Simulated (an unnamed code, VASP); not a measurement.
## Cl: VASP beside the unnamed code

Contents of INCAR:

```
PREC     = Accurate       # precision mode
ENCUT    = 520            # plane-wave cutoff, eV
EDIFF    = 1E-7           # SCF threshold, eV
ISMEAR   = -1             # smearing method
SIGMA    = 0.1            # smearing width, eV
LREAL    = False          # projectors in reciprocal space
LASPH    = True           # aspherical terms in the spheres
NELM     = 100            # most SCF steps
ALGO     = Normal         # electronic algorithm
ISIF     = 2              # what is computed and relaxed
LWAVE    = False          # write WAVECAR
LCHARG   = False          # write CHGCAR
GGA      = PE             # functional
NBANDS   = 14             # bands
```

KPOINTS

```
regular mesh
0
Gamma
  11 11 11
```

The input POSCAR:

```
Cl
1.0
    0.0000000000      2.7332512072      2.7332512072
    2.7332512072      0.0000000000      2.7332512072
    2.7332512072      2.7332512072      0.0000000000
Cl
2
Direct
   -0.1250000000     -0.1250000000     -0.1250000000
    0.1250000000      0.1250000000      0.1250000000
```

Input for the unnamed code:

```yaml
crystal:
  lattice:
    - [0.0, 2.7332512072, 2.7332512072]
    - [2.7332512072, 0.0, 2.7332512072]
    - [2.7332512072, 2.7332512072, 0.0]
  atoms:
    - { symbol: Cl, position: [-0.125, -0.125, -0.125] }
    - { symbol: Cl, position: [0.125, 0.125, 0.125] }
kpoints:
  mp_grid: { grid: [11, 11, 11] }
scf:
  occupations: { method: fermi_dirac, width: 0.1 }
hamiltonian:
  xc: pbe
  pseudopotentials: { kind: all_electron, lapw: { basis_error: 0.001 } }
output:
  forces: true
  stress: true
  eigenvalues: true
  populations: true
```

Change from the starting cell: volume scaled by 0.6, LAPW.

Alike in both runs: task single point; functional PBE; k mesh 11 × 11 × 11; occupations fermi-dirac, width 0.1 eV; no spin polarisation.

|  | VASP | unnamed code |
| --- | --- | --- |
| version | VASP 6.6.1 | unnamed code |
| potentials or method | VASP PAW PBE potentials, release 64 (Cl), cutoff 520 eV | all-electron LAPW, scalar-relativistic |

The unnamed code gave:

| Property | Result |
| --- | --- |
| pressure (GPa) | 27.8 |

Q: What did VASP give for the same quantities?

A: Pressure (GPa): 27.6.

The unnamed code ran all-electron here, and VASP with PAW potentials.

Run times:

- unnamed code: 7.3 s of wall time on 1 thread of an Arm Neoverse V1, started by `dft run input.yaml --threads 1 --pin off --max-ram 2048MiB --backend cpu --events-out ev --progress --plain --runs-dir out`.

Each run was timed once on a shared host, so it is rough. A run may also have computed things that aren't shown. The unnamed code was a development build. These times show the scale of the cost.
